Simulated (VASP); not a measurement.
# Ti8CO16 (a cell with a defect) in VASP: settings compared, part 2 of 2

VASP 6.6.1. The steps go on from the part before.

**4. Single point, PBE0**

Input file POSCAR:

```
Ti8CO16
1.0
    4.6435389800      4.6435389800      0.0000000000
   -4.6435389800      4.6435389800      0.0000000000
    0.0000000000      0.0000000000      5.9273749100
Ti O C
8 16 1
Direct
   -0.0095395600      0.5101270400     -0.0355997500
    0.5167158400      0.0007091800     -0.0421326800
   -0.0249725800      0.0149748300      0.2175129300
    0.4854492900      0.5130014800      0.2248722100
   -0.0211492700      0.4999780300      0.4674232200
    0.5236845000      0.0012020100      0.4882089500
    0.0135082400      0.0031295900      0.7171617100
    0.4851304000      0.4694169300      0.7303519500
    0.1792587300      0.4956931600      0.2706881500
    0.6938205300      0.0269831900      0.2402080400
    0.0092474300      0.2086875700      0.0170605400
    0.5132272500      0.7149626000     -0.0248597700
   -0.0159867000      0.7995985900      0.0216192000
    0.4691713800      0.3022698000      0.0097039800
    0.2700278900     -0.0578926100      0.2918786000
    0.7730767000      0.5058794200      0.2731044900
    0.1914676200      0.5040028700      0.7673575800
    0.7135852000      0.0216856300      0.7526726000
    0.0027680700      0.1986740900      0.5038324300
    0.4908494800      0.7115244900      0.5717879700
   -0.0207787200      0.7914349200      0.5347113000
    0.4743638700      0.2984688600      0.4858251000
    0.2985128100      0.0077109000      0.7711963300
    0.7835146900      0.4740908900      0.7716084800
    0.3915038400      0.7911814800      0.2868596100
```

Input file INCAR.step1:

```
PREC = Accurate
ENCUT = 520
EDIFF = 1E-5
ISMEAR = -1
SIGMA = 0.01
LREAL = False
LASPH = True
NELM = 120
ALGO = Normal
ISIF = 2
LWAVE = True
LCHARG = False
NBANDS = 116
GGA = PE
GGA_COMPAT = False
```

Input file INCAR.step2:

```
PREC = Accurate
ENCUT = 520
EDIFF = 1E-6
ISMEAR = -1
SIGMA = 0.01
LREAL = False
LASPH = True
NELM = 120
ALGO = Normal
ISIF = 2
LWAVE = False
LCHARG = False
GGA = PE
LHFCALC = True
AEXX = 0.25
PRECFOCK = Fast
NBANDS = 116
ISTART = 1
GGA_COMPAT = False
```

Input file KPOINTS:

```
Automatic mesh
0
Gamma
  1 1 1
```

On the command line:

```bash
cat potpaw_PBE.64/Ti_sv/POTCAR potpaw_PBE.64/O/POTCAR potpaw_PBE.64/C/POTCAR > POTCAR
cp INCAR.step1 INCAR
mpirun -np 1 vasp_gam > vasp.out
cp INCAR.step2 INCAR
mpirun -np 1 vasp_gam > vasp.out
```

Wall time 4.9 min (1 thread of Intel Xeon 8481C, shared host); peak memory 0.36 GiB.

It converged, with:

| Property | Result |
| --- | --- |
| Free energy | -288.4266 eV |
| Pressure | 4.8 GPa |
| Largest force | 0.656 eV/Å |

Forces on the atoms (eV/Å):
```
Ti   0.061 -0.043  0.002
Ti   0.199  0.051 -0.070
Ti  -0.120 -0.039 -0.045
Ti  -0.101 -0.019  0.088
Ti   0.065  0.079 -0.022
Ti   0.010 -0.555 -0.350
Ti   0.060 -0.060  0.028
Ti  -0.198  0.201 -0.125
O   -0.266 -0.248 -0.008
O    0.190  0.138 -0.216
O    0.134 -0.248  0.044
O   -0.043 -0.089  0.132
O   -0.113  0.166 -0.055
O   -0.040  0.137 -0.104
O    0.004 -0.042 -0.044
O    0.153  0.161  0.012
O   -0.174 -0.212  0.038
O   -0.124 -0.110  0.146
O    0.141 -0.200 -0.034
O    0.180 -0.288 -0.040
O   -0.114  0.183  0.008
O   -0.174  0.311  0.187
O    0.048  0.089  0.000
O    0.147  0.219 -0.031
C    0.075  0.417  0.457
```

Stress tensor (GPa, compression positive):
```
 1.02  4.89 -0.49
 4.89  2.75 -2.37
-0.49 -2.37 10.62
```

Levels at points of the mesh, in eV from the Fermi level:
| k point | band 95 | band 96 | band 97 | band 98 | band 99 | band 100 | band 101 | band 102 |
| --- | --- | --- | --- | --- | --- | --- | --- | --- |
| (0.00, 0.00, 0.00) | -2.62 | -2.27 | -2.01 | -0.41 | 3.03 | 3.23 | 3.52 | 3.66 |

Caveat: the k points lie up to 1.06 Å⁻¹ apart, too coarse for converged energies, forces and pressures; the PAW data sets were made with another functional, which shifts forces and pressure a little.

**5. Single point, PBE**

Input file INCAR:

```
  PREC = Accurate
  ENCUT = 520
  EDIFF = 1E-6
  ISMEAR = -1
  SIGMA = 0.01
  LREAL = False
  LASPH = True
  NELM = 120
  ALGO = Normal
  ISIF = 2
  LWAVE = False
  LCHARG = True
  GGA = PE
  LELF = True
  LVHAR = True
  NBANDS = 116
  GGA_COMPAT = False
```

Input file KPOINTS:

```
regular mesh
0
Gamma
  1 1 1
```

Input file POSCAR:

```
Ti8CO16
1.0
    4.6435389800      4.6435389800      0.0000000000
   -4.6435389800      4.6435389800      0.0000000000
    0.0000000000      0.0000000000      5.9273749100
Ti O C
8 16 1
Direct
   -0.0292530540      0.5148294786     -0.0364170773
    0.4991868230     -0.0064352455     -0.0227879087
    0.0034604809      0.0290914317      0.2083269729
    0.4615240383      0.5340780708      0.2396887232
   -0.0278033995      0.4665136075      0.4681190799
    0.5992783091      0.0499425019      0.4979876346
    0.0283762271     -0.0183704389      0.7400833809
    0.4713938013      0.4701379093      0.7688266364
    0.1902305858      0.4341960710      0.2851786758
    0.7159205122     -0.0450215247      0.2398668032
   -0.0224403172      0.2085585337     -0.0215362426
    0.4546443695      0.7067732202     -0.0210257133
    0.0249841820      0.8014096400      0.0091750311
    0.5083956973      0.2987704131      0.0212580236
    0.3145752121     -0.0186354906      0.2921402733
    0.7876238609      0.5335402455      0.2605848462
    0.1854230937      0.4739179824      0.7666347018
    0.7142469730     -0.0365054146      0.7721205338
   -0.0845586848      0.1770408302      0.5031476317
    0.4547086622      0.7334326522      0.5168776410
    0.1003190004      0.7747523091      0.4811630854
    0.5180710117      0.3104111718      0.4973611073
    0.3031567463      0.0414941167      0.7649876591
    0.7751208151      0.5388800477      0.7586070344
    0.2927225027      0.7815725737      0.3802073908
```

On the command line:

```bash
cat potpaw_PBE.64/Ti_sv/POTCAR potpaw_PBE.64/O/POTCAR potpaw_PBE.64/C/POTCAR > POTCAR
mpirun -np 1 vasp_gam > vasp.out
```

It took 60 s on 1 thread of Intel Xeon 8481C, shared host; peak memory 0.32 GiB.

The run converged. Its results:

| Quantity | Value |
| --- | --- |
| Free energy | -217.1234 eV |
| Pressure | 6.0 GPa |
| Largest force | 0.206 eV/Å |

Forces on the atoms (eV/Å):
```
Ti   0.037  0.005  0.100
Ti  -0.002  0.023  0.091
Ti   0.044  0.008  0.094
Ti   0.053  0.014  0.015
Ti  -0.010  0.017  0.133
Ti  -0.002 -0.060  0.014
Ti  -0.017 -0.051 -0.042
Ti  -0.017  0.054 -0.059
O    0.038  0.004 -0.047
O    0.041 -0.015 -0.077
O   -0.053  0.031 -0.058
O   -0.015 -0.002 -0.014
O    0.018 -0.002  0.004
O    0.033 -0.017  0.040
O   -0.069  0.092 -0.054
O   -0.069 -0.036 -0.066
O    0.006 -0.004 -0.044
O    0.072  0.032  0.035
O   -0.011 -0.014  0.000
O    0.132  0.075  0.139
O   -0.079 -0.094  0.058
O   -0.067  0.037 -0.028
O   -0.014  0.018 -0.053
O   -0.060 -0.042 -0.070
C    0.012 -0.075 -0.112
```

Stress tensor (GPa, compression positive):
```
2.66 0.41 0.81
0.41 6.72 0.65
0.81 0.65 8.76
```

Levels at points of the mesh, in eV from the Fermi level:
```csv
k point,band 95,band 96,band 97,band 98,band 99,band 100,band 101,band 102
"(0.00, 0.00, 0.00)",-3.20,-3.02,-1.16,-0.12,0.12,0.21,0.31,0.39
```

Caveat: the k points lie up to 1.06 Å⁻¹ apart, too coarse for converged energies, forces and pressures.

**6. The runs side by side**

```csv
level,cell,grid for exact exchange (PRECFOCK),share of exact exchange,pressure (GPa),largest force (eV/Å)
PBE,"as given, atomic positions A",-,-,13.7,0.34
PBE,"as given, atomic positions B",-,-,8.8,0.20
PBE0,"as given, atomic positions A",Fast,0.25,4.8,0.66
PBE,"as given, atomic positions C",-,-,6.0,0.21
```

Alike in all rows: task single point; potentials or basis VASP PAW PBE potentials, release 64 (Ti_sv, O, C); no spin polarisation; k mesh 1 × 1 × 1; cutoff (eV) 520; smearing fermi-dirac 0.01 eV.

Caveats: all runs use coarse meshes; the PAW data sets were made with another functional, which shifts forces and pressure a little (at least some runs).

Absolute energies hang on the potentials; compare differences alone.
